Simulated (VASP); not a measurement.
Set up this calculation in VASP 6.6.1, as the native input.

```yaml
Task: single point
Functional: PBEsol
Potentials_or_basis: VASP PAW PBE potentials, release 64 (W_sv, S)
Cutoff: 520 eV
k_mesh: 12 × 12 × 2
Occupations: gaussian, width 0.05 eV
Spin: no spin polarisation
Dipole_correction: no
Further_INCAR_settings: ALGO = Normal; EDIFF = 1e-06; NBANDS = 35
```

The structure of WS2 lies in POSCAR:

```
WS2
1.0
    3.0598311526      0.0000000000      0.0000000000
   -1.5299155763      2.6498915095      0.0000000000
    0.0000000000      0.0000000000     22.9248819634
W S
2 4
Direct
    0.3333333333      0.6666666667      0.6345659624
    0.6666666667      0.3333333333      0.3654340376
    0.3333333333      0.6666666667      0.2989660749
    0.6666666667      0.3333333333      0.5680485953
    0.3333333333      0.6666666667      0.4319514047
    0.6666666667      0.3333333333      0.7010339251
```

One way to write it, as run:

INCAR

```
SYSTEM = WS2
PREC = Accurate
ENCUT = 520
EDIFF = 1E-6
ISMEAR = 0
SIGMA = 0.05
LREAL = .FALSE.
LASPH = .TRUE.
NELM = 60
ALGO = Normal
ISIF = 2
LWAVE = .FALSE.
LCHARG = .FALSE.
GGA = PS
NBANDS = 35
```

KPOINTS

```
regular mesh
0
G
  12 12 2
  0 0 0
```

Potentials or basis: VASP PAW PBE potentials, release 64 (W_sv, S).

Command:

```bash
$ cat potpaw_PBE.64/W_sv/POTCAR potpaw_PBE.64/S/POTCAR > POTCAR
$ mpirun -np 1 vasp_std > vasp.out
```

It gave:

The largest force is 1.762 eV/Å and the band gap on the k mesh is 1.57 eV (least direct gap 2.12 eV).

Caveat: there is no dipole correction, which matters where the two faces differ; the PAW data sets were made with another functional, which shifts forces and pressure a little; spin-orbit coupling is left out, which moves the levels of the heavy elements.

It took 4.4 min on 1 thread of AMD EPYC 9R14 (Zen 4), with other jobs on the host, peak memory 0.37 GiB.
